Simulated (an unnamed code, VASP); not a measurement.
Two plane-wave programs on Ga4As3P

```
P Ga As
1.0
    -2.78383    2.78383    5.56645
     2.78383   -2.78383    5.56645
     2.78383    2.78383   -5.56645
P Ga As
1 4 3
Direct
  0.00000 0.00000 0.00000
  0.63388 0.63388 0.51318
  0.87930 0.36612 0.00000
  0.12070 0.12070 0.48682
  0.36612 0.87930 0.00000
  0.25000 0.75000 0.50000
  0.50000 0.50000 0.00000
  0.75000 0.25000 0.50000
```

Alike in both runs: task single point; functional PBE; k mesh 6 × 6 × 6; no spin polarisation.

|  | VASP | unnamed code |
| --- | --- | --- |
| version | VASP 6.6.1 | unnamed code |
| potentials or method | VASP PAW PBE potentials, release 64 (P, Ga_d, As) | plane waves, PAW |
| plane-wave cutoff (eV) | 520 | 420 |
| occupations | gaussian, width 0.01 eV | fixed |
| valence electrons in the cell | 72 | 102 |

|  | VASP | unnamed code | unnamed code less VASP |
| --- | --- | --- | --- |
| gap on the k mesh at the Fermi level (eV) | 0.97 | 0.97 | -0.003 |
| pressure (GPa) | 4.8 | 4.6 | -0.15 |
| rms of the force components (eV/Å) | 0.011 | 0.004 | -0.0067 |

VASP's potentials hold 72 valence electrons a cell and the unnamed code's 102, so a difference there can come from the potentials and not from the codes.

Cost of the runs:

- unnamed code: 14 s of wall time on 2 threads of an Arm Neoverse V2, started by `dft run input.yaml --threads 2 --pin off --max-ram 3686MiB --backend cpu --events-out ev --progress --plain --runs-dir out`.

Each time is that of a single run on a host shared with other jobs, which can slow it. A run may also have computed things that aren't shown. The unnamed code was a development build.
